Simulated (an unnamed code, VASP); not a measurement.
HgTe in VASP and in the unnamed code

File INCAR:

```
ALGO = Normal
EDIFF = 1E-6
ENCUT = 520
GGA = PE
ISIF = 2
ISMEAR = 0
LASPH = True
LCHARG = False
LREAL = False
LWAVE = False
NBANDS = 16
NELM = 60
PREC = Accurate
SIGMA = 0.15
```

Contents of KPOINTS:

```
k-points
0
Gamma
  14 14 14
```

Contents of POSCAR:

```
HgTe
1.0
    0.4044572852      3.4378869243      3.4378869243
    3.4378869243      0.4044572852      3.4378869243
    3.4378869243      3.4378869243      0.4044572852
Hg Te
1 1
Direct
    0.0000000000      0.0000000000      0.0000000000
    0.7500000000      0.7500000000      0.7500000000
```

Input for the unnamed code:

```yaml
crystal:
  lattice:
    - [0.4044572852, 3.4378869243, 3.4378869243]
    - [3.4378869243, 0.4044572852, 3.4378869243]
    - [3.4378869243, 3.4378869243, 0.4044572852]
  atoms:
    - { symbol: Hg, position: [0.0, 0.0, 0.0] }
    - { symbol: Te, position: [0.75, 0.75, 0.75] }
basis:
  ecutwfc: 420
kpoints:
  mp_grid: { grid: [14, 14, 14] }
hamiltonian:
  xc: pbe
scf:
  occupations: { method: gaussian, width: 0.15 }
output:
  forces: true
  stress: true
  eigenvalues: true
```

Alike in both runs: task single point; functional PBE; k mesh 14 × 14 × 14; occupations gaussian, width 0.15 eV; no spin polarisation.

|  | VASP | unnamed code |
| --- | --- | --- |
| version | VASP 6.6.1 | unnamed code |
| potentials or method | VASP PAW PBE potentials, release 64 (Hg, Te), cutoff 520 eV | scalar-relativistic, plane waves, PAW |
| valence electrons in the cell | 18 | 36 |

|  | VASP | unnamed code | unnamed code less VASP |
| --- | --- | --- | --- |
| gap on the k mesh at the Fermi level (eV) | none | none | - |
| pressure (GPa) | 6.8 | 6.7 | -0.11 |
| traceless stress, the component that is largest in VASP (GPa) | -4.19 | -4.15 | +0.040 |
| rms of the force components (eV/Å) | 0.492 | 0.482 | -0.0100 |

Atom by atom the forces differ by 0.010 eV/Å (rms over components). A gap of «none» marks a metal or a gap that the smearing closes. With one functional, cell and mesh, what is left measures potentials, basis and numerics. VASP's potentials hold 18 valence electrons a cell and the unnamed code's 36, so a difference there can come from the potentials and not from the codes.

Spin-orbit coupling is off throughout.

Run times:

|  | VASP | unnamed code |
| --- | --- | --- |
| wall time | not given | 40 s |
| run on | 1 core | 1 thread |
| processor | Intel Xeon 8259CL | Arm Neoverse V1 |
| launch command | `mpirun -np 1 vasp_std > vasp.out` | `dft run input.yaml --threads 1 --pin off --max-ram 2560MiB --backend cpu --events-out ev --progress --plain --runs-dir out` |

Each time is that of a single run on a shared host, so it is rough. A time includes anything else that the run computed. The unnamed code was a development build. These times show the scale of the cost.
